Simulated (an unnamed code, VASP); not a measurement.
This is a calculation of ZrB for VASP 6.6.1.

File INCAR:

```
  PREC = Accurate
  ENCUT = 520
  EDIFF = 1E-6
  ISMEAR = -1
  SIGMA = 0.05
  LREAL = F
  LASPH = T
  NELM = 100
  ALGO = Normal
  ISIF = 2
  LWAVE = F
  LCHARG = T
  GGA = PE
  LELF = T
  LVHAR = T
  NBANDS = 14
```

KPOINTS

```
regular mesh
0
Gamma
  10 10 10
```

POSCAR

```
ZrB
1.0
    0.0000000000      2.3250000000      2.3250000000
    2.3250000000      0.0000000000      2.3250000000
    2.3250000000      2.3250000000      0.0000000000
Zr B
1 1
Direct
   -0.0015920000      0.0098860000      0.0041700000
    0.5024290000      0.4913190000      0.5152160000
```

Potentials or basis: VASP PAW PBE potentials, release 64 (Zr_sv, B).

Run with:

```sh
$ cat potpaw_PBE.64/Zr_sv/POTCAR potpaw_PBE.64/B/POTCAR > POTCAR
$ mpirun -np 1 vasp_std > vasp.out
```

Question: Translate it to the unnamed code. Potentials there: unnamed-code PAW soft_1.

Answer: As run (the cutoff follows the program's own potentials):

File input.yaml:

```yaml
crystal:
  lattice:
    - [0.0, 2.325, 2.325]
    - [2.325, 0.0, 2.325]
    - [2.325, 2.325, 0.0]
  atoms:
    - { symbol: Zr, position: [-0.001592, 0.009886, 0.00417] }
    - { symbol: B, position: [0.502429, 0.491319, 0.515216] }
hamiltonian:
  xc: pbe
  pseudopotentials: { kind: paw, paw: { folder: soft_1 } }
kpoints:
  mp_grid: { grid: [10, 10, 10] }
scf:
  occupations: { method: fermi_dirac, width: 0.05 }
output:
  forces: true
  stress: true
  eigenvalues: true
```

Potentials or basis: unnamed-code PAW soft_1.

Launch:

```console
$ dft run input.yaml --threads 1 --pin off --max-ram 3584MiB --backend cpu --events-out ev --progress --plain --runs-dir out
```

Both were run:

|  | VASP | unnamed code | unnamed code less VASP |
| --- | --- | --- | --- |
| gap on the k mesh at the Fermi level (eV) | none | none | - |
| rms of the force components (eV/Å) | 0.290 | 0.290 | -0.0005 |

Atom by atom the forces differ by 0.000 eV/Å (rms over components). A gap of «none» marks a metal or a gap that the smearing closes.

How long it took:

- unnamed code: 8.6 s of wall time on 1 thread of an Intel Xeon at 2.3 GHz, started by `dft run input.yaml --threads 1 --pin off --max-ram 3584MiB --backend cpu --events-out ev --progress --plain --runs-dir out`.

Each run was timed once on a host shared with other jobs, which can slow it. A run may also have computed things that aren't shown. The unnamed code was a development build. These times show the scale of the cost.
